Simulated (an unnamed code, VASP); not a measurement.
## TiO2 in VASP and in the unnamed code

```xyz
3
Lattice="2.9896 0.0000 0.0000 -1.4948 2.5891 0.0000 0.0000 0.0000 5.4121" Properties=species:S:1:pos:R:3 pbc="T T T"
Ti    0.0000    0.0000    0.0000
O     0.0000    1.7260    0.9647
O     1.4948    0.8630    4.4473
```

Alike in both runs: functional PBE; k mesh 12 × 12 × 4; occupations gaussian, width 0.02 eV; no spin polarisation.

The unnamed code relaxed the structure, and its values are those at the end. VASP's run is a single point on that final structure, the one shown.

|  | VASP | unnamed code |
| --- | --- | --- |
| version | VASP 6.6.1 | unnamed code |
| potentials or method | VASP PAW PBE potentials, release 64 (Ti_sv, O) | scalar-relativistic, plane waves, PAW |
| plane-wave cutoff (eV) | 520 | 420 |
| valence electrons in the cell | 24 | 24 |

```csv
,VASP,unnamed code,unnamed code less VASP
gap on the k mesh at the Fermi level (eV),2.62,2.65,+0.025
least direct gap on the mesh (eV),2.87,2.89,+0.021
pressure (GPa),0.6,0.0,-0.59
rms of the force components (eV/Å),0.028,0.000,-0.0278
```

With one functional, cell and mesh, what is left measures potentials, basis and numerics.

Time and hardware:

|  | VASP | unnamed code |
| --- | --- | --- |
| wall time | not given | 12 s |
| run on | 1 core | 1 thread |
| processor | Intel Xeon Platinum 8559C (Emerald Rapids) | Intel Xeon Platinum 8488C (Sapphire Rapids) |
| launch command | `mpirun -np 1 vasp_std > vasp.out` | `dft run input.yaml --threads 1 --pin off --max-ram 2560MiB --backend cpu --events-out ev --progress --plain --runs-dir out` |

Each run was timed once on a shared host, so it is rough. The unnamed code's time covers its whole relaxation, of 4 steps. The unnamed code was a development build. These times show the scale of the cost.
